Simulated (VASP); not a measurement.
Set up this calculation in VASP 6.6.1, as the native input.

```
Task                   : single point
Functional             : PBE
Potentials or basis    : VASP PAW PBE potentials, release 64 (Fe)
Cutoff                 : 600 eV
k mesh                 : 15 × 15 × 15
Occupations            : fermi-dirac, width 0.1 eV
Spin                   : no spin polarisation
Dipole correction      : no
Further INCAR settings : ALGO = Normal; EDIFF = 1e-06; NBANDS = 10
```

The structure of Fe lies in POSCAR:

```
Fe
1.0
    2.2691808551      0.0000000000      0.0000000000
    0.0000000000      2.2691808551      0.0000000000
    0.0000000000      0.0000000000      2.2691808551
Fe
1
Direct
    0.0000000000      0.0000000000      0.0000000000
```

This isn't the form of Fe at room conditions, which is bcc.

These files were run (other wordings do the same):

INCAR

```
SYSTEM = Fe
  PREC = Accurate
  ENCUT = 600
  EDIFF = 1E-6
  ISMEAR = -1
  SIGMA = 0.1
  LREAL = .False.
  LASPH = .True.
  NELM = 120
  ALGO = Normal
  ISIF = 2
  LWAVE = .False.
  LCHARG = .True.
  GGA = PE
  LELF = .True.
  LVHAR = .True.
  NBANDS = 10
  GGA_COMPAT = .False.
```

KPOINTS

```
regular mesh
0
Gamma
  15 15 15
  0 0 0
```

Potentials or basis: VASP PAW PBE potentials, release 64 (Fe).

Command:

```sh
$ cat potpaw_PBE.64/Fe/POTCAR > POTCAR
$ mpirun -np 1 vasp_std > vasp.out
```

Results of the run:

```json
{
 "Pressure": "-0.9 GPa",
 "Band gap on the k mesh": "zero (bands 4 and 5 overlap by 2.69 eV)"
}
```

Caveat: the run has no spin polarisation.

It took 14 s on 1 thread of Intel Xeon 8481C, with other jobs on the host, peak memory 0.13 GiB.
